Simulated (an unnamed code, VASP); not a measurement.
**MnO: VASP beside the unnamed code**

The input INCAR:

```
SYSTEM = MnO
PREC = Accurate ; ENCUT = 600
EDIFF = 1E-6 ; ISMEAR = -1
SIGMA = 0.05 ; LREAL = .FALSE.
LASPH = .TRUE. ; NELM = 200
ALGO = Normal ; ISIF = 2
LWAVE = .FALSE. ; LCHARG = .FALSE.
ISPIN = 2 ; MAGMOM = 4.5 0
LORBIT = 11 ; LMAXMIX = 4
LDAU = .TRUE. ; LDAUTYPE = 2
LDAUL = 2 -1 ; LDAUU = 6.2 0
LDAUJ = 0 0 ; LDAUPRINT = 1
GGA = CA ; NBANDS = 20
GGA_COMPAT = .FALSE.
```

KPOINTS

```
regular mesh
0
G
  5 5 5
  0 0 0
```

Contents of POSCAR:

```
MnO
1.0
    0.0000000000      2.2230000000      2.2230000000
    2.2230000000      0.0000000000      2.2230000000
    2.2230000000      2.2230000000      0.0000000000
Mn O
1 1
Direct
    0.0000000000      0.0000000000      0.0000000000
    0.5000000000      0.5000000000      0.5000000000
```

Input for the unnamed code:

```yaml
crystal:
  lattice:
    - [0.0, 2.223, 2.223]
    - [2.223, 0.0, 2.223]
    - [2.223, 2.223, 0.0]
  atoms:
    - { symbol: Mn, position: [0.0, 0.0, 0.0], spin: 4.5 }
    - { symbol: O, position: [0.5, 0.5, 0.5] }
magnetization:
  spin_polarized: true
hamiltonian:
  xc: lda
  pseudopotentials: { kind: paw }
  hubbard: { sites: [{ species: Mn, l: d, u_eff: 6.2 }] }
basis:
  ecutwfc: 420
kpoints:
  mp_grid: { grid: [5, 5, 5] }
scf:
  occupations: { method: fermi_dirac, width: 0.05 }
  lower_state_search: "off"
  max_iter: 70
output:
  forces: true
  stress: true
```

Alike in both runs: task single point; functional LDA; k mesh 5 × 5 × 5; occupations fermi-dirac, width 0.05 eV; collinear spin; Hubbard terms Mn d U = 6.2 eV.

|  | VASP | unnamed code |
| --- | --- | --- |
| version | VASP 6.6.1 | unnamed code |
| potentials or method | VASP PAW LDA potentials, release 64 (Mn_pv, O) | PAW, plane waves, scalar-relativistic |
| plane-wave cutoff (eV) | 600 | 420 |
| valence electrons in the cell | 19 | 21 |

|  | VASP | unnamed code | unnamed code less VASP |
| --- | --- | --- | --- |
| pressure (GPa) | -4.1 | -0.7 | +3.40 |
| net moment per atom (μB) | 2.50 | 2.50 | 0.000 |
| size of the moment on the site where the two differ most (μB) | 4.65 | 4.29 | -0.359 |

LDA's correlation is that of Perdew and Zunger in VASP and of Perdew and Wang (1992) in the unnamed code. Site moments also hang on the region over which each program counts them. The programs project onto different local orbitals, so the same U acts differently, and such runs can settle in different states. VASP's potentials hold 19 valence electrons a cell and the unnamed code's 21, so a difference there can come from the potentials and not from the codes.

The k mesh is coarse, so the values compare programs but aren't converged.

Time and hardware:

|  | VASP | unnamed code |
| --- | --- | --- |
| wall time | not given | 0.91 s |
| run on | 1 core | 2 threads |
| processor | Intel Xeon 8481C | Arm Neoverse V1 |
| launch command | `mpirun -np 1 vasp_std > vasp.out` | `dft run input.yaml --threads 2 --pin off --max-ram 5120MiB --backend cpu --events-out ev --progress --plain --runs-dir out` |

Each run was timed once on a host shared with other jobs, which can slow it. A run may also have computed things that aren't shown. The unnamed code was a development build.
